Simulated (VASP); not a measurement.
# Cr (Pm-3m) in VASP: single point with PBE

Aim: the single point of Cr with PBE.

Program: VASP 6.6.1. These are calculated values, not measurements. Logs are shortened: lines on timing, memory, paths and dates and some standing lists are left out, and cuts for length are marked.

### 1 The cell of the first run

The structure is cubic, space group Pm-3m (No. 221). Conventional cell: a = 2.347 Å, b = 2.347 Å, c = 2.347 Å, α = 90.00°, β = 90.00°, γ = 90.00°. Cr (site symmetry m-3m) has 6 Cr at 2.35 Å within 3.1 Å.

### 2 Single point, PBE

File INCAR:

```
SYSTEM = Cr
PREC = Accurate
ENCUT = 520
EDIFF = 1E-7
ISMEAR = -1
SIGMA = 0.13605693000000002
LREAL = .FALSE.
LASPH = .TRUE.
NELM = 60
ALGO = Normal
ISIF = 2
LWAVE = .FALSE.
LCHARG = .TRUE.
GGA = PE
LELF = .TRUE.
LVHAR = .TRUE.
NBANDS = 12
```

File KPOINTS:

```
Automatic mesh
0
G
  14 14 14
  0 0 0
```

File POSCAR:

```
Cr
1.0
    2.3469857234      0.0000000000      0.0000000000
    0.0000000000      2.3469857234      0.0000000000
    0.0000000000      0.0000000000      2.3469857234
Cr
1
Direct
    0.0000000000      0.0000000000      0.0000000000
```

Potentials or basis: VASP PAW PBE potentials, release 64 (Cr_pv).

The run is started by

```console
$ cat potpaw_PBE.64/Cr_pv/POTCAR > POTCAR
$ mpirun -np 1 vasp_std > vasp.out
```

OUTCAR:

```text
SYSTEM = Cr
   PREC = Accurate
   ENCUT = 520
   EDIFF = 1E-7
   ISMEAR = -1
   LREAL = .FALSE.
   LASPH = .TRUE.
   NELM = 60
   ISIF = 2
   GGA = PE

 ion  position               nearest neighbor table
   1  0.000  0.000  0.000-

  LATTYP: Found a simple cubic cell.
 ALAT       =     2.3469857234

  Lattice vectors:

 A1 = (   2.3469857234,   0.0000000000,   0.0000000000)
 A2 = (   0.0000000000,   2.3469857234,   0.0000000000)
 A3 = (   0.0000000000,   0.0000000000,   2.3469857234)

Analysis of symmetry for initial positions (statically):
=====================================================================
 Subroutine PRICEL returns:
 Original cell was already a primitive cell.

 Routine SETGRP: Setting up the symmetry group for a
 simple cubic supercell.

 Subroutine GETGRP returns: Found 48 space group operations
 (whereof 48 operations were pure point group operations)
 out of a pool of 48 trial point group operations.

The static configuration has the point symmetry O_h .

Analysis of symmetry for dynamics (positions and initial velocities):
=====================================================================
 Subroutine PRICEL returns:
 Original cell was already a primitive cell.

 Routine SETGRP: Setting up the symmetry group for a
 simple cubic supercell.

 Subroutine GETGRP returns: Found 48 space group operations
 (whereof 48 operations were pure point group operations)
 out of a pool of 48 trial point group operations.

The dynamic configuration has the point symmetry O_h .

 Subroutine INISYM returns: Found 48 space group operations
 (whereof 48 operations are pure point group operations),
 and found     1 'primitive' translations

----------------------------------------------------------------------------------------

                                     Primitive cell

  volume of cell :      12.9280

  direct lattice vectors                    reciprocal lattice vectors
     2.346985723  0.000000000  0.000000000     0.426078433  0.000000000  0.000000000
     0.000000000  2.346985723  0.000000000     0.000000000  0.426078433  0.000000000
     0.000000000  0.000000000  2.346985723     0.000000000  0.000000000  0.426078433

  length of vectors
     2.346985723  2.346985723  2.346985723     0.426078433  0.426078433  0.426078433

  position of ions in fractional coordinates (direct lattice)
     0.000000000  0.000000000  0.000000000

  ion indices of the primitive-cell ions
   primitive index   ion index
                 1           1

----------------------------------------------------------------------------------------

 KPOINTS: Automatic mesh

Automatic generation of k-mesh.
 Grid dimensions read from file:
 generate k-points for:   14   14   14

 Generating k-lattice:

  Cartesian coordinates                     Fractional coordinates (reciprocal lattice)
     0.030434174  0.000000000  0.000000000     0.071428571  0.000000000  0.000000000
     0.000000000  0.030434174  0.000000000     0.000000000  0.071428571  0.000000000
     0.000000000  0.000000000  0.030434174     0.000000000  0.000000000  0.071428571

  Length of vectors
     0.030434174  0.030434174  0.030434174

  Shift w.r.t. Gamma in fractional coordinates (k-lattice)
     0.000000000  0.000000000  0.000000000

 Subroutine IBZKPT returns following result:
 ===========================================

 Found    120 irreducible k-points:

 Following reciprocal coordinates:
            Coordinates               Weight
  0.000000  0.000000  0.000000      1.000000
  0.071429  0.000000  0.000000      6.000000
  0.142857  0.000000  0.000000      6.000000
  0.214286  0.000000  0.000000      6.000000
  0.285714  0.000000  0.000000      6.000000
  0.357143  0.000000  0.000000      6.000000
[... 16 lines left out ...]
  0.285714  0.214286  0.000000     24.000000
  0.357143  0.214286  0.000000     24.000000
 [... further k-points ...]
   k-points           NKPTS =    120   k-points in BZ     NKDIM =    120   number of bands    NBANDS=     12
   number of dos      NEDOS =    301   number of ions     NIONS =      1
   total plane-waves  NPLWV =   5832
   dimension x,y,z NGX =    18 NGY =   18 NGZ =   18
   dimension x,y,z NGXF=    36 NGYF=   36 NGZF=   36
   ions per type =               1
   NGX,Y,Z   is equivalent  to a cutoff of  12.75, 12.75, 12.75 a.u.
   NGXF,Y,Z  is equivalent  to a cutoff of  25.50, 25.50, 25.50 a.u.
 SYSTEM =  Cr
   PREC   = accura    normal or accurate (medium, high low for compatibility)
   ISTART =      0    job   : 0-new  1-cont  2-samecut
   ICHARG =      2    charge: 1-file 2-atom 10-const
   ISPIN  =      1    spin polarized calculation?
   LNONCOLLINEAR =      F non collinear calculations
   LSORBIT =      F    spin-orbit coupling
   LASPH  =      T    aspherical Exc in radial PAW
   ENCUT  =  520.0 eV  38.22 Ry    6.18 a.u.   4.36  4.36  4.36*2*pi/ulx,y,z
   NELM   =     60;   NELMIN=  2; NELMDL= -5     # of ELM steps
   EDIFF  = 0.1E-06   stopping-criterion for ELM
   LREAL  =      F    real-space projection
   EDIFFG = 0.1E-05   stopping-criterion for IOM
   NSW    =      0    number of steps for IOM
   IBRION =     -1    ionic relax: 0-MD 1-quasi-New 2-CG
   NFREE  =      0    steps in history (QN), initial steepest desc. (CG)
   ISIF   =      2    stress and relaxation
   ISYM   =      2    0-nonsym 1-usesym 2-fastsym
   POTIM  = 0.5000    time-step for ionic-motion
   TEBEG  =    0.0;   TEEND  =   0.0 temperature during run
   PSTRESS=    0.0 pullay stress
   NELECT =      12.0000    total number of electrons
   NUPDOWN=      -1.0000    fix difference up-down
   EMIN   =  10.00;   EMAX   =-10.00  energy-range for DOS
   EFERMI =   0.00;   METHOD = LEGACY
   ISMEAR =    -1;   SIGMA  =   0.14  broadening in eV -4-tet -1-fermi 0-gaus
   EFERMI_NEDOS =   21; number of points for ismear=-14 and -15
   IALGO  =     38    algorithm
   IMIX   =      4    mixing-type and parameters
     AMIX     =   0.40;   BMIX     =  1.00
     AMIX_MAG =   1.60;   BMIX_MAG =  1.00
  volume/ion in A,a.u.               =      12.93        87.24
  Fermi-wavevector in a.u.,A,eV,Ry     =   1.596951  3.017799 34.698272  2.550251
  Thomas-Fermi vector in A             =   2.694633
   LORBIT       =      0    0 simple, 1 ext, 2 COOP (PROOUT), +10 PAW based schemes
   GGA     = PE    functional components
   LHFCALC =     F    Hartree Fock is set to
   AEXX    =    0.0000 exact exchange contribution
   IVDW    =     0    specifies the selected vdW correction
   LEPSILON=     F    determine dielectric tensor
   LRPA    =     F    only Hartree local field effects (RPA)
 non-spin polarized calculation
  energy-cutoff  :      520.00
  volume of cell :       12.93
 maximum number of plane-waves:       365
 NGX is ok and might be reduce to    18
   NGX =  9   NGY =  9   NGZ =  9

 number of electron      12.0000008 magnetization

 Free energy of the ion-electron system (eV)
  ---------------------------------------------------
  ext. energy  EPLUGINS =         0.00000000
  ---------------------------------------------------
  free energy    TOTEN  =        -8.53764722 eV

  energy without entropy =       -8.45312298  energy(sigma->0) =       -8.49538510

 E-fermi :   9.5432     XC(G=0): -12.9001

 val. band max:        9.5031159484   @ k =   0.4286   0.2857   0.2143
 cond. band min:       9.5458402788   @ k =   0.3571   0.2857   0.2143
 fundamental gap:      0.0427243304
 Fermi energy:         9.5431901683

 k-point     1 :       0.0000    0.0000    0.0000
  band No.  band energies     occupation
      1     -32.9928      2.00000
      2     -32.9928      2.00000
      3     -32.9928      2.00000
      4       2.2194      2.00000
      5       6.4075      2.00000
      6       6.4075      2.00000
      7      11.9739      0.00000
      8      11.9739      0.00000
      9      11.9739      0.00000
     10      17.0727      0.00000
     11      29.0054      0.00000
     12      29.0054      0.00000

 k-point     2 :       0.0714    0.0000    0.0000
  band No.  band energies     occupation
      1     -33.0444      2.00000
      2     -32.9884      2.00000
      3     -32.9884      2.00000
      4       2.3811      2.00000
      5       6.4422      2.00000
      6       6.5233      2.00000
      7      11.8634      0.00000
      8      11.8634      0.00000
      9      11.9824      0.00000
     10      17.0727      0.00000
     11      27.5589      0.00000
     12      29.2507      0.00000

 k-point     3 :       0.1429    0.0000    0.0000
  band No.  band energies     occupation
      1     -33.1877      2.00000
      2     -32.9761      2.00000
      3     -32.9761      2.00000
      4       2.8465      2.00000
      5       6.5408      2.00000
      6       6.8563      2.00000
      7      11.5641      0.00000
      8      11.5641      0.00000
      9      12.0063      0.00000
     10      17.0725      0.00000
     11      25.0171      0.00000
     12      29.9556      0.00000

 k-point     4 :       0.2143    0.0000    0.0000
  band No.  band energies     occupation
      1     -33.3917      2.00000
      2     -32.9583      2.00000
      3     -32.9583      2.00000
      4       3.5600      2.00000
      5       6.6867      2.00000
      6       7.3590      2.00000
      7      11.1558      0.00001
      8      11.1558      0.00001
      9      12.0409      0.00000
     10      17.0721      0.00000
     11      22.4810      0.00000
     12      31.0443      0.00000

 k-point     5 :       0.2857    0.0000    0.0000
  band No.  band energies     occupation
      1     -33.6140      2.00000
      2     -32.9385      2.00000
      3     -32.9385      2.00000
      4       4.4370      2.00000
      5       6.8538      2.00000
      6       7.9387      1.99998
      7      10.7312      0.00032
      8      10.7312      0.00032
      9      12.0795      0.00000
     10      17.0712      0.00000
     11      20.2178      0.00000
     12      31.7746      0.00000
[... 228 lines left out ...]
      1     -33.9652      2.00000
      2     -33.0868      2.00000
      3     -32.8880      2.00000
      4       6.9296      2.00000
      5       7.5002      2.00000
      6       7.7369      2.00000
      7      10.1239      0.02764
      8      11.5201      0.00000
      9      11.8000      0.00000
     10      16.6809      0.00000
     11      17.0905      0.00000
     12      29.1424      0.00000

 k-point    22 :       0.2143    0.2143    0.0000
  band No.  band energies     occupation
      1     -33.3640      2.00000
      2     -33.3320      2.00000
      3     -32.9246      2.00000
      4       4.6974      2.00000
      5       7.2053      2.00000
      6       8.0739      1.99996
      7      10.4467      0.00261
      8      11.1741      0.00001
      9      11.3635      0.00000
     10      17.0723      0.00000
     11      22.9731      0.00000
     12      24.6994      0.00000

 k-point    23 :       0.2857    0.2143    0.0000
  band No.  band energies     occupation
      1     -33.5664      2.00000
      2     -33.3218      2.00000
      3     -32.9052      2.00000
      4       5.3561      2.00000
      5       7.3269      2.00000
      6       8.5651      1.99849
      7      10.4202      0.00317
      8      10.8464      0.00014
      9      11.3507      0.00000
     10      17.0720      0.00000
     11      21.0841      0.00000
     12      25.0949      0.00000

 k-point    24 :       0.3571    0.2143    0.0000
  band No.  band energies     occupation
      1     -33.7582      2.00000
      2     -33.2998      2.00000
      3     -32.8877      2.00000
      4       5.9816      2.00000
      5       7.3581      2.00000
      6       8.7271      1.99505
      7      10.5114      0.00162
      8      11.0308      0.00004
      9      11.3979      0.00000
     10      17.0708      0.00000
     11      19.0500      0.00000
     12      26.0158      0.00000

 [... further k-points ...]

------------------------ aborting loop because EDIFF is reached ----------------------------------------

  FORCE on cell =-STRESS in cart. coord.  units (eV):
  Direction    XX          YY          ZZ          XY          YZ          ZX
  --------------------------------------------------------------------------------------
  -------------------------------------------------------------------------------------
  Total       -0.1318200     -0.1318200     -0.1318200      0.0000000      0.0000000      0.0000000
  in kB      -16.3365543    -16.3365543    -16.3365543      0.0000000      0.0000000      0.0000000
  external PRESSURE =     -16.3365543 kB  Pullay stress =       0.0000000 kB

 VOLUME and BASIS-vectors are now :
 -----------------------------------------------------------------------------
  energy-cutoff  :      520.00
  volume of cell :       12.93
      direct lattice vectors                 reciprocal lattice vectors
     2.346985723  0.000000000  0.000000000     0.426078433  0.000000000  0.000000000
     0.000000000  2.346985723  0.000000000     0.000000000  0.426078433  0.000000000
     0.000000000  0.000000000  2.346985723     0.000000000  0.000000000  0.426078433

 POSITION                                       TOTAL-FORCE (eV/Angst)
 -----------------------------------------------------------------------------------
      0.00000      0.00000      0.00000         0.000000      0.000000      0.000000
 -----------------------------------------------------------------------------------
    total drift:                               -0.000000      0.000000      0.000000

  FREE ENERGIE OF THE ION-ELECTRON SYSTEM (eV)
  ---------------------------------------------------
  free  energy   TOTEN  =        -8.5376472155 eV

  energy  without entropy=       -8.4531229799  energy(sigma->0) =       -8.49538510
```

It took 22 s on 1 thread of Intel Xeon Platinum 8488C (Sapphire Rapids), shared host; peak memory 0.12 GiB.

Results:

```
Free energy            : -8.5376 eV
Pressure               : -1.6 GPa
Band gap on the k mesh : zero (band 6 reaches 10.63 eV, above the bottom of band 7 at 8.94 eV)
```

Levels at points of the mesh, in eV from the Fermi level:
| k point | band 4 | band 5 | band 6 | band 7 | band 8 | band 9 |
| --- | --- | --- | --- | --- | --- | --- |
| (0.00, 0.00, 0.00) | -7.32 | -3.14 | -3.14 | 2.43 | 2.43 | 2.43 |
| (0.50, 0.00, 0.00) | -3.08 | -2.38 | -0.70 | 0.50 | 0.50 | 2.60 |
| (0.50, 0.50, 0.00) | -4.47 | -1.67 | 0.92 | 0.92 | 3.68 | 6.11 |
| (0.50, 0.50, 0.50) | -2.88 | -2.88 | -2.88 | 3.78 | 3.78 | 7.53 |

Caveat: the run has no spin polarisation. Spin polarisation is off, so any magnetic state and its effect on volume and gap are missing.
